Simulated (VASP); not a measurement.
Crystal: InSe.

```
CELL_PARAMETERS angstrom
2.00000 1.15470 8.44000
-2.00000 1.15470 8.44000
0.00000 -2.30940 8.44000
ATOMIC_POSITIONS crystal
In 0.88860 0.88860 0.88860
In 0.00000 0.00000 0.00000
Se 0.17190 0.17190 0.17190
Se 0.38350 0.38350 0.38350
```

```yaml
Program: VASP 6.6.1
Task: relaxation of cell and atoms
Functional: LDA
Potentials_or_basis: VASP PAW LDA potentials, release 64 (In_d, Se)
Cutoff: 500 eV
k_mesh: 8 × 8 × 8
Occupations: fermi-dirac, width 0.05 eV
Spin: no spin polarisation
```

At the start: pressure -1.4 GPa; volume 29.24 Å³/atom.

Task: How do energy, volume and symmetry change on relaxing?

Result: Over 20 steps the energy falls by 7.3 meV/atom and the volume is 27.82 Å³/atom (-4.9 %); space group R3m (No. 160, to 0.1 Å) before and after.

The path:
```
step  energy change (eV)  largest force (eV/Å)  pressure (GPa)  volume (Å³)
   1              0.0000                0.2514           -1.37       116.95
   2             -0.0211                0.1880            0.45       112.76
   3             -0.0216                0.1582            0.19       113.30
   4             -0.0238                0.0854           -0.08       113.36
   5             -0.0239                0.0712           -0.04       113.35
   6             -0.0245                0.0561           -0.07       113.25
   7             -0.0257                0.0430           -0.14       112.93
   8             -0.0249                0.0847           -0.28       112.30
   9             -0.0259                0.0444           -0.17       112.73
  10             -0.0264                0.0364           -0.10       112.48
  11             -0.0271                0.0248            0.15       111.72
  12             -0.0271                0.0314            0.22       111.52
  13             -0.0276                0.0229            0.20       111.44
  14             -0.0286                0.0535            0.14       111.21
  15             -0.0279                0.1326            0.04       110.73
  16             -0.0288                0.0787            0.11       111.06
  17             -0.0292                0.0415            0.03       111.22
  18             -0.0293                0.0185           -0.05       111.36
  19             -0.0293                0.0185           -0.04       111.35
  20             -0.0293                0.0055            0.01       111.27
```

Final structure:
```yaml
crystal:
  lattice:
    - [1.98732, 1.14738, 8.13308]
    - [-1.98732, 1.14738, 8.13308]
    - [0.00000, -2.29476, 8.13308]
  atoms:
    - { symbol: In, position: [0.88805, 0.88805, 0.88805] }
    - { symbol: In, position: [0.00057, 0.00057, 0.00057] }
    - { symbol: Se, position: [0.16936, 0.16936, 0.16936] }
    - { symbol: Se, position: [0.38602, 0.38602, 0.38602] }
```

The LDA cell relaxation behind this (4 atoms in its input) took 28 min (wall time) on 8 MPI ranks of Intel Xeon Platinum 8259CL (Skylake/Cascade Lake). Launch command: `mpirun -np 8 vasp_std > vasp.out`. The host was shared with other jobs.
